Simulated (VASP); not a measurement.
Input of a VASP 6.6.1 run:

INCAR

```
PREC = Accurate ; ENCUT = 500
EDIFF = 1E-7 ; ISMEAR = 0
SIGMA = 0.1 ; LREAL = F
LASPH = T ; NELM = 120
ALGO = Normal ; ISIF = 3
LWAVE = F ; LCHARG = F
GGA = PE ; IVDW = 12
IBRION = 2 ; NSW = 100
EDIFFG = -0.002 ; GGA_COMPAT = F
NELMIN = 4
```

Contents of KPOINTS:

```
regular mesh
0
Gamma
  18 18 18
```

Contents of POSCAR:

```
W
1.0
   -1.5824000000      1.5824000000      1.5824000000
    1.5824000000     -1.5824000000      1.5824000000
    1.5824000000      1.5824000000     -1.5824000000
W
1
Direct
    0.0000000000      0.0000000000      0.0000000000
```

Potentials or basis: VASP PAW PBE potentials, release 64 (W_sv).

Command:

```sh
$ cat potpaw_PBE.64/W_sv/POTCAR > POTCAR
$ mpirun -np 1 vasp_std > vasp.out
```

(1) Predict the space group after relaxing (to 0.1 Å).

(2) What does it give for the band gap on the k mesh?

(3) Predict the dispersion energy per atom.

Answers

(1) Im-3m (No. 229).

(2) zero (bands 7 and 8 overlap by 6.43 eV).

(3) -0.698 eV.

Caveat: spin-orbit coupling is left out, which moves the levels of the heavy elements.

Time and hardware: the PBE+D3(BJ) cell relaxation behind this took 1.7 min (wall time) on one MPI rank of Intel Xeon 8481C. The host was shared, so the time is rough.
